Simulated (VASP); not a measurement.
# Cs (Cmce) in VASP: single point with PBEsol

Aim: the single point of Cs with PBEsol.

Everything below comes from runs of VASP 6.6.1. Logs are shortened: lines on timing, memory, paths and dates and some standing lists are left out, and cuts for length are marked.

### Step 1. The cell of the first run

Symmetry: Cmce, No. 64, orthorhombic system. The conventional cell has a = 10.506 Å, b = 6.944 Å, c = 14.163 Å, α = 90.00°, β = 90.00°, γ = 90.00°. Within 5.2 Å of Cs (site symmetry m) lie 3 Cs at 3.91 to 5.12 Å.

### Step 2. Single point, PBEsol

Input file INCAR:

```
SYSTEM = Cs
PREC = Accurate
ENCUT = 520
EDIFF = 1E-6
ISMEAR = 0
SIGMA = 0.1
LREAL = .FALSE.
LASPH = .TRUE.
NELM = 100
ALGO = Fast
ISIF = 2
LWAVE = .FALSE.
LCHARG = .FALSE.
GGA = PS
NBANDS = 26
```

Input file KPOINTS:

```
regular mesh
0
G
  4 4 2
  0 0 0
```

Input file POSCAR:

```
Cs
1.0
    5.2530932725     -3.4718927969      0.0000000000
    5.2530932725      3.4718927969      0.0000000000
    0.0000000000      0.0000000000     14.1627159765
Cs
4
Direct
    0.8500000000      0.1500000000      0.1170000000
    0.6500000000      0.3500000000      0.6170000000
    0.1500000000      0.8500000000      0.8830000000
    0.3500000000      0.6500000000      0.3830000000
```

Potentials or basis: VASP PAW PBE potentials, release 64 (Cs_sv).

Run with:

```bash
$ cat potpaw_PBE.64/Cs_sv/POTCAR > POTCAR
$ mpirun -np 1 vasp_std > vasp.out
```

OUTCAR:

```text
SYSTEM = Cs
   PREC = Accurate
   ENCUT = 520
   EDIFF = 1E-6
   ISMEAR = 0
   LREAL = .FALSE.
   LASPH = .TRUE.
   NELM = 100
   ISIF = 2
   GGA = PS

 ion  position               nearest neighbor table
   1  0.850  0.150  0.117-
   2  0.650  0.350  0.617-
   3  0.150  0.850  0.883-
   4  0.350  0.650  0.383-

  LATTYP: Found a base centered orthorhombic cell.
 ALAT       =     6.9437855938
 B/A-ratio  =     1.5130344109
 C/A-ratio  =     2.0396246090

  Lattice vectors:

 A1 = (  -5.2530932725,  -3.4718927969,   0.0000000000)
 A2 = (   5.2530932725,  -3.4718927969,   0.0000000000)
 A3 = (   0.0000000000,   0.0000000000,  14.1627159765)

Analysis of symmetry for initial positions (statically):
=====================================================================
 Subroutine PRICEL returns:
 Original cell was already a primitive cell.

 Routine SETGRP: Setting up the symmetry group for a
 base centered orthorhombic supercell.

 Subroutine GETGRP returns: Found  8 space group operations
 (whereof  4 operations were pure point group operations)
 out of a pool of  8 trial point group operations.

The static configuration has the point symmetry C_2h.
 The point group associated with its full space group is D_2h.

Analysis of symmetry for dynamics (positions and initial velocities):
=====================================================================
 Subroutine PRICEL returns:
 Original cell was already a primitive cell.

 Routine SETGRP: Setting up the symmetry group for a
 base centered orthorhombic supercell.

 Subroutine GETGRP returns: Found  8 space group operations
 (whereof  4 operations were pure point group operations)
 out of a pool of  8 trial point group operations.

The dynamic configuration has the point symmetry C_2h.
 The point group associated with its full space group is D_2h.

 Subroutine INISYM returns: Found  8 space group operations
 (whereof  4 operations are pure point group operations),
 and found     1 'primitive' translations

----------------------------------------------------------------------------------------

                                     Primitive cell

  volume of cell :     516.6042

  direct lattice vectors                    reciprocal lattice vectors
     5.253093273 -3.471892797  0.000000000     0.095182014 -0.144013663  0.000000000
     5.253093273  3.471892797  0.000000000     0.095182014  0.144013663  0.000000000
     0.000000000  0.000000000 14.162715976     0.000000000  0.000000000  0.070607926

  length of vectors
     6.296747456  6.296747456 14.162715976     0.172625465  0.172625465  0.070607926

  position of ions in fractional coordinates (direct lattice)
     0.850000000  0.150000000  0.117000000
     0.650000000  0.350000000  0.617000000
     0.150000000  0.850000000  0.883000000
     0.350000000  0.650000000  0.383000000

  ion indices of the primitive-cell ions
   primitive index   ion index
                 1           1
                 2           2
                 3           3
                 4           4

----------------------------------------------------------------------------------------

 KPOINTS: regular mesh

Automatic generation of k-mesh.
 Grid dimensions read from file:
 generate k-points for:    4    4    2

 Generating k-lattice:

  Cartesian coordinates                     Fractional coordinates (reciprocal lattice)
     0.023795504 -0.036003416  0.000000000     0.250000000  0.000000000  0.000000000
     0.023795504  0.036003416  0.000000000     0.000000000  0.250000000  0.000000000
     0.000000000  0.000000000  0.035303963     0.000000000  0.000000000  0.500000000

  Length of vectors
     0.043156366  0.043156366  0.035303963

  Shift w.r.t. Gamma in fractional coordinates (k-lattice)
     0.000000000  0.000000000  0.000000000

 Subroutine IBZKPT returns following result:
 ===========================================

 Found     14 irreducible k-points:

 Following reciprocal coordinates:
            Coordinates               Weight
  0.000000  0.000000  0.000000      1.000000
  0.250000  0.000000  0.000000      4.000000
  0.500000  0.000000  0.000000      2.000000
  0.250000  0.250000  0.000000      2.000000
  0.500000  0.250000  0.000000      4.000000
 -0.250000  0.250000  0.000000      2.000000
  0.500000  0.500000  0.000000      1.000000
  0.000000  0.000000  0.500000      1.000000
  0.250000  0.000000  0.500000      4.000000
  0.500000  0.000000  0.500000      2.000000
  0.250000  0.250000  0.500000      2.000000
  0.500000  0.250000  0.500000      4.000000
 -0.250000  0.250000  0.500000      2.000000
  0.500000  0.500000  0.500000      1.000000
   k-points           NKPTS =     14   k-points in BZ     NKDIM =     14   number of bands    NBANDS=     26
   number of dos      NEDOS =    301   number of ions     NIONS =      4
   total plane-waves  NPLWV = 248832
   dimension x,y,z NGX =    48 NGY =   48 NGZ =  108
   dimension x,y,z NGXF=    96 NGYF=   96 NGZF=  216
   ions per type =               4
   NGX,Y,Z   is equivalent  to a cutoff of  12.67, 12.67, 12.68 a.u.
   NGXF,Y,Z  is equivalent  to a cutoff of  25.35, 25.35, 25.35 a.u.
 SYSTEM =  Cs
   PREC   = accura    normal or accurate (medium, high low for compatibility)
   ISTART =      0    job   : 0-new  1-cont  2-samecut
   ICHARG =      2    charge: 1-file 2-atom 10-const
   ISPIN  =      1    spin polarized calculation?
   LNONCOLLINEAR =      F non collinear calculations
   LSORBIT =      F    spin-orbit coupling
   LASPH  =      T    aspherical Exc in radial PAW
   ENCUT  =  520.0 eV  38.22 Ry    6.18 a.u.  11.71 11.71 26.33*2*pi/ulx,y,z
   NELM   =    100;   NELMIN=  2; NELMDL= -5     # of ELM steps
   EDIFF  = 0.1E-05   stopping-criterion for ELM
   LREAL  =      F    real-space projection
   EDIFFG = 0.1E-04   stopping-criterion for IOM
   NSW    =      0    number of steps for IOM
   IBRION =     -1    ionic relax: 0-MD 1-quasi-New 2-CG
   NFREE  =      0    steps in history (QN), initial steepest desc. (CG)
   ISIF   =      2    stress and relaxation
   ISYM   =      2    0-nonsym 1-usesym 2-fastsym
   POTIM  = 0.5000    time-step for ionic-motion
   TEBEG  =    0.0;   TEEND  =   0.0 temperature during run
   PSTRESS=    0.0 pullay stress
   NELECT =      36.0000    total number of electrons
   NUPDOWN=      -1.0000    fix difference up-down
   EMIN   =  10.00;   EMAX   =-10.00  energy-range for DOS
   EFERMI =   0.00;   METHOD = LEGACY
   ISMEAR =     0;   SIGMA  =   0.10  broadening in eV -4-tet -1-fermi 0-gaus
   EFERMI_NEDOS =   21; number of points for ismear=-14 and -15
   IALGO  =     68    algorithm
   IMIX   =      4    mixing-type and parameters
     AMIX     =   0.40;   BMIX     =  1.00
     AMIX_MAG =   1.60;   BMIX_MAG =  1.00
  volume/ion in A,a.u.               =     129.15       871.55
  Fermi-wavevector in a.u.,A,eV,Ry     =   0.673684  1.273078  6.175009  0.453850
  Thomas-Fermi vector in A             =   1.750177
   LORBIT       =      0    0 simple, 1 ext, 2 COOP (PROOUT), +10 PAW based schemes
   GGA     = PS    functional components
   LHFCALC =     F    Hartree Fock is set to
   AEXX    =    0.0000 exact exchange contribution
   IVDW    =     0    specifies the selected vdW correction
   LEPSILON=     F    determine dielectric tensor
   LRPA    =     F    only Hartree local field effects (RPA)
 non-spin polarized calculation
 RMM-DIIS sequential band-by-band and
 Gauss-broadening in eV      SIGMA  =   0.10
  energy-cutoff  :      520.00
  volume of cell :      516.60
 maximum number of plane-waves:     13944
 NGX is ok and might be reduce to    48

 number of electron      35.9999997 magnetization

 Free energy of the ion-electron system (eV)
  ---------------------------------------------------
  ext. energy  EPLUGINS =         0.00000000
  ---------------------------------------------------
  free energy    TOTEN  =        -3.16770436 eV

  energy without entropy =       -3.15818057  energy(sigma->0) =       -3.16294247

 E-fermi :   0.0964     XC(G=0):  -5.1691

 val. band max:        0.0710946210   @ k =   0.5000   0.5000   0.5000
 cond. band min:       0.1590227304   @ k =   0.5000   0.0000   0.5000
 fundamental gap:      0.0879281094
 Fermi energy:         0.0964313608

 k-point     1 :       0.0000    0.0000    0.0000
  band No.  band energies     occupation
      1     -24.0313      2.00000
      2     -24.0266      2.00000
      3     -23.9700      2.00000
      4     -23.9652      2.00000
      5     -11.1677      2.00000
      6     -11.1390      2.00000
[... 18 lines left out ...]
     25       1.8396      0.00000
     26       2.1629      0.00000

 k-point     2 :       0.2500    0.0000    0.0000
  band No.  band energies     occupation
      1     -24.0303      2.00000
      2     -24.0270      2.00000
      3     -23.9694      2.00000
      4     -23.9660      2.00000
      5     -11.1650      2.00000
      6     -11.1454      2.00000
[... 18 lines left out ...]
     25       1.6983      0.00000
     26       1.9829      0.00000

 k-point     3 :       0.5000    0.0000    0.0000
  band No.  band energies     occupation
      1     -24.0283      2.00000
      2     -24.0283      2.00000
      3     -23.9677      2.00000
      4     -23.9677      2.00000
      5     -11.1572      2.00000
      6     -11.1572      2.00000
[... 18 lines left out ...]
     25       1.5691      0.00000
     26       1.5720      0.00000

 k-point     4 :       0.2500    0.2500    0.0000
  band No.  band energies     occupation
      1     -24.0310      2.00000
      2     -24.0263      2.00000
      3     -23.9698      2.00000
      4     -23.9651      2.00000
      5     -11.1662      2.00000
      6     -11.1402      2.00000
[... 18 lines left out ...]
     25       1.6920      0.00000
     26       1.8803      0.00000
[... 206 lines left out ...]
      1     -24.0284      2.00000
      2     -24.0284      2.00000
      3     -23.9675      2.00000
      4     -23.9675      2.00000
      5     -11.1551      2.00000
      6     -11.1551      2.00000
[... 18 lines left out ...]
     25       1.5685      0.00000
     26       1.5705      0.00000

 k-point    13 :      -0.2500    0.2500    0.5000
  band No.  band energies     occupation
      1     -24.0283      2.00000
      2     -24.0283      2.00000
      3     -23.9678      2.00000
      4     -23.9678      2.00000
      5     -11.1565      2.00000
      6     -11.1565      2.00000
[... 18 lines left out ...]
     25       1.3539      0.00000
     26       1.3545      0.00000

 k-point    14 :       0.5000    0.5000    0.5000
  band No.  band energies     occupation
      1     -24.0284      2.00000
      2     -24.0284      2.00000
      3     -23.9673      2.00000
      4     -23.9673      2.00000
      5     -11.1535      2.00000
      6     -11.1535      2.00000
[... 18 lines left out ...]
     25       1.6058      0.00000
     26       1.6064      0.00000

------------------------ aborting loop because EDIFF is reached ----------------------------------------

  FORCE on cell =-STRESS in cart. coord.  units (eV):
  Direction    XX          YY          ZZ          XY          YZ          ZX
  --------------------------------------------------------------------------------------
  -------------------------------------------------------------------------------------
  Total       -1.8219647     -0.2189281      1.4163833      0.0000000     -0.0000000      0.0000000
  in kB       -5.6505741     -0.6789756      4.3927191      0.0000000     -0.0000000      0.0000000
  external PRESSURE =      -0.6456102 kB  Pullay stress =       0.0000000 kB

 VOLUME and BASIS-vectors are now :
 -----------------------------------------------------------------------------
  energy-cutoff  :      520.00
  volume of cell :      516.60
      direct lattice vectors                 reciprocal lattice vectors
     5.253093273 -3.471892797  0.000000000     0.095182014 -0.144013663  0.000000000
     5.253093273  3.471892797  0.000000000     0.095182014  0.144013663  0.000000000
     0.000000000  0.000000000 14.162715976     0.000000000  0.000000000  0.070607926

 POSITION                                       TOTAL-FORCE (eV/Angst)
 -----------------------------------------------------------------------------------
      5.25309     -2.43032      1.65704         0.000000      0.241727      0.303644
      5.25309     -1.04157      8.73840         0.000000     -0.241727      0.303644
      5.25309      2.43032     12.50568         0.000000     -0.241727     -0.303644
      5.25309      1.04157      5.42432         0.000000      0.241727     -0.303644
 -----------------------------------------------------------------------------------
    total drift:                                0.000000     -0.000000      0.000000

  FREE ENERGIE OF THE ION-ELECTRON SYSTEM (eV)
  ---------------------------------------------------
  free  energy   TOTEN  =        -3.1677043633 eV

  energy  without entropy=       -3.1581805690  energy(sigma->0) =       -3.16294247
```

Wall time 3.9 min (1 thread of Intel Xeon Platinum 8559C (Emerald Rapids), shared host); peak memory 0.57 GiB.

Results:

```
Free energy            : -3.1677 eV
Pressure               : -0.1 GPa
Largest force          : 0.388 eV/Å
Band gap on the k mesh : zero (bands 18 and 19 overlap by 0.89 eV)
```

Forces in eV/Å, atoms in the order of the input:
```
Cs   0.000  0.242  0.304
Cs   0.000 -0.242  0.304
Cs   0.000 -0.242 -0.304
Cs   0.000  0.242 -0.304
```

Stress tensor (GPa, compression positive):
```
-0.57  0.00  0.00
 0.00 -0.07  0.00
 0.00  0.00  0.44
```

Caveat: the PAW data sets were made with another functional, which shifts forces and pressure a little; spin-orbit coupling is left out, which moves the levels of the heavy elements.

The gap in the log of VASP goes by the Fermi energy; the results here count the filled bands.